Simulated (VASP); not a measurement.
Set up this calculation in VASP 6.6.1, as the native input.

```yaml
Task: single point
Functional: PBE
Dispersion: D3(BJ)
Potentials_or_basis: VASP PAW PBE potentials, release 64 (Ge_d)
Cutoff: 410 eV
k_mesh: 12 × 12 × 1
Occupations: gaussian, width 0.04 eV
Spin: no spin polarisation
Dipole_correction: yes
Further_INCAR_settings: ALGO = Normal; EDIFF = 1e-06; NBANDS = 21; NELMDL = -8
```

The structure of Ge lies in POSCAR:

```
Ge
1.0
    3.9474319337      0.0000000000      0.0000000000
   -1.9737159669      3.4185763343      0.0000000000
    0.0000000000      0.0000000000     24.0800000000
Ge
2
Direct
    0.3333333333      0.6666666667      0.6590247326
    0.6666666667      0.3333333333      0.6889625888
```

The input as run:

INCAR

```
ALGO = Normal
DIPOL = 0.5 0.5 0.674
EDIFF = 1E-6
ENCUT = 410
GGA = PE
GGA_COMPAT = F
IDIPOL = 3
ISIF = 2
ISMEAR = 0
IVDW = 12
LASPH = T
LCHARG = F
LDIPOL = T
LREAL = F
LWAVE = F
NBANDS = 21
NELM = 120
NELMDL = -8
PREC = Accurate
SIGMA = 0.04
```

KPOINTS

```
k-points
0
Gamma
  12 12 1
```

Potentials or basis: VASP PAW PBE potentials, release 64 (Ge_d).

The run is started by

```bash
$ cat potpaw_PBE.64/Ge_d/POTCAR > POTCAR
$ mpirun -np 1 vasp_std > vasp.out
```

It gave:

- Largest force: 0.028 eV/Å
- Band gap on the k mesh: zero (filled and empty bands touch)
- Dispersion energy per atom: -0.160 eV

Run time: 2.7 min on 1 thread of Intel Xeon 8481C, on a shared host, peak memory 0.38 GiB.
